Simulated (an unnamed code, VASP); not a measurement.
## BiTe2: VASP beside the unnamed code

Contents of INCAR:

```
SYSTEM = BiTe2
PREC     = Accurate       ! precision mode
ENCUT    = 400            ! plane-wave cutoff, eV
EDIFF    = 1E-6           ! SCF threshold, eV
ISMEAR   = 1              ! smearing method
SIGMA    = 0.05           ! smearing width, eV
LREAL    = .False.        ! projectors in reciprocal space
LASPH    = .True.         ! aspherical terms in the spheres
NELM     = 120            ! most SCF steps
ALGO     = Normal         ! electronic algorithm
ISIF     = 2              ! what is computed and relaxed
LWAVE    = .False.        ! write WAVECAR
LCHARG   = .False.        ! write CHGCAR
LDIPOL   = .True.       
IDIPOL   = 3            
DIPOL    = 0.5 0.5 0.500
GGA      = PE             ! functional
NBANDS   = 36             ! bands
GGA_COMPAT= .False.      
NELMDL   = -8
```

KPOINTS

```
Automatic mesh
0
Gamma
  9 9 1
  0 0 0
```

File POSCAR:

```
BiTe2
1.0
    4.3808388080      0.0000000000      0.0000000000
   -2.1904194040      3.7939176976      0.0000000000
    0.0000000000      0.0000000000     25.1077656495
Te Bi
4 2
Direct
    0.6666666667      0.3333333333      0.3108341354
    0.3333333333      0.6666666667      0.4562133632
    0.6666666667      0.3333333333      0.5437866333
    0.3333333333      0.6666666667      0.6891658658
    0.0000000000      0.0000000000      0.3816245114
    0.0000000000      0.0000000000      0.6183754909
```

Input for the unnamed code:

```yaml
crystal:
  lattice:
    - [4.380838808, 0.0, 0.0]
    - [-2.190419404, 3.7939176976, 0.0]
    - [0.0, 0.0, 25.1077656495]
  atoms:
    - { symbol: Te, position: [0.6666666667, 0.3333333333, 0.3108341354] }
    - { symbol: Bi, position: [0.0, 0.0, 0.3816245114] }
    - { symbol: Te, position: [0.3333333333, 0.6666666667, 0.4562133632] }
    - { symbol: Te, position: [0.6666666667, 0.3333333333, 0.5437866333] }
    - { symbol: Bi, position: [0.0, 0.0, 0.6183754909] }
    - { symbol: Te, position: [0.3333333333, 0.6666666667, 0.6891658658] }
kpoints:
  mp_grid: { grid: [9, 9, 1] }
hamiltonian:
  xc: pbe
scf:
  occupations: { method: methfessel_paxton, width: 0.025 }
output:
  forces: true
  eigenvalues: true
efield:
  axis: 3
  dipole_correction: true
  ramp_width: 0.04
```

Alike in both runs: task single point; functional PBE; k mesh 9 × 9 × 1; no spin polarisation.

|  | VASP | unnamed code |
| --- | --- | --- |
| version | VASP 6.6.1 | unnamed code |
| potentials or method | VASP PAW PBE potentials, release 64 (Te, Bi_d) | scalar-relativistic, plane waves, PAW |
| plane-wave cutoff (eV) | 400 | 420 |
| occupations | methfessel-paxton of order 1, width 0.05 eV | methfessel-paxton of order 1, width 0.025 eV |
| valence electrons in the cell | 54 | 94 |

```csv
,VASP,unnamed code,unnamed code less VASP
gap on the k mesh at the Fermi level (eV),none,none,-
rms of the force components (eV/Å),0.100,0.094,-0.0052
```

A gap of «none» marks a metal or a gap that the smearing closes. VASP's potentials hold 54 valence electrons a cell and the unnamed code's 94, so a difference there can come from the potentials and not from the codes.

Spin-orbit coupling is off throughout.

How long it took:

|  | VASP | unnamed code |
| --- | --- | --- |
| wall time | not given | 39 s |
| run on | 1 core | 1 thread |
| processor | Intel Xeon 8259CL | AMD EPYC 7R43 (Zen 3) |
| launch command | `mpirun -np 1 vasp_std > vasp.out` | `dft run input.yaml --threads 1 --pin off --max-ram 2560MiB --backend cpu --events-out ev --progress --plain --runs-dir out` |

Each run was timed once on a shared host, so it is rough. A run may also have computed things that aren't shown. The unnamed code was a development build.
